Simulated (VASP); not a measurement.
The system is BiO5.

```
CELL_PARAMETERS angstrom
0.00000 3.33856 3.33856
3.33856 0.00000 3.33856
3.33856 3.33856 0.00000
ATOMIC_POSITIONS crystal
Bi 0.00000 0.00000 0.00000
O 0.25000 0.25000 0.25000
O 0.12500 0.62500 0.62500
O 0.62500 0.62500 0.62500
O 0.62500 0.12500 0.62500
O 0.62500 0.62500 0.12500
```

The cell was built from a structure type or drawn by symmetry, and may not be a known phase.

```yaml
Program: VASP 6.6.1
Task: relaxation of cell and atoms
Functional: PBE
Potentials_or_basis: VASP PAW PBE potentials, release 64 (Bi_d, O)
Cutoff: 600 eV
k_mesh: 4 × 4 × 4
Occupations: gaussian, width 0.2 eV
Spin: no spin polarisation
```

At the start: pressure -15.1 GPa; volume 12.40 Å³/atom.

How do energy, volume and symmetry change on relaxing?

Over 6 steps the energy falls by 102.8 meV/atom and the volume is 10.55 Å³/atom (-15.0 %); space group F-43m (No. 216, to 0.1 Å) before and after.

The path:
| step | energy change (eV) | largest force (eV/Å) | pressure (GPa) | volume (Å³) |
| --- | --- | --- | --- | --- |
| 1 | 0.0000 | 0.0639 | -15.06 | 74.42 |
| 2 | -0.6080 | 0.1050 | 1.41 | 62.56 |
| 3 | -0.6110 | 0.0940 | 0.04 | 63.20 |
| 4 | -0.6108 | 0.0904 | -0.40 | 63.41 |
| 5 | -0.6124 | 0.0850 | -0.39 | 63.38 |
| 6 | -0.6166 | 0.0701 | -0.31 | 63.29 |

Final structure:
```yaml
crystal:
  lattice:
    - [0.00000, 3.16309, 3.16309]
    - [3.16309, 0.00000, 3.16309]
    - [3.16309, 3.16309, 0.00000]
  atoms:
    - { symbol: Bi, position: [0.00000, 0.00000, 0.00000] }
    - { symbol: O, position: [0.25000, 0.25000, 0.25000] }
    - { symbol: O, position: [0.12903, 0.62366, 0.62366] }
    - { symbol: O, position: [0.62366, 0.62366, 0.62366] }
    - { symbol: O, position: [0.62366, 0.12903, 0.62366] }
    - { symbol: O, position: [0.62366, 0.62366, 0.12903] }
```

Caveat: the k points lie up to 0.43 Å⁻¹ apart in the final cell, too coarse for converged energies and pressures of a metal; an odd number of electrons without spin polarisation forces a metal; a magnetic or distorted state may lie lower.

Run time: the PBE cell relaxation behind this (6 atoms in its input) took 63 s of wall time on one MPI rank of Intel Xeon 6975P-C (Granite Rapids). Launch command: `mpirun -np 1 vasp_std > vasp.out`. The host was shared, so the time is rough.
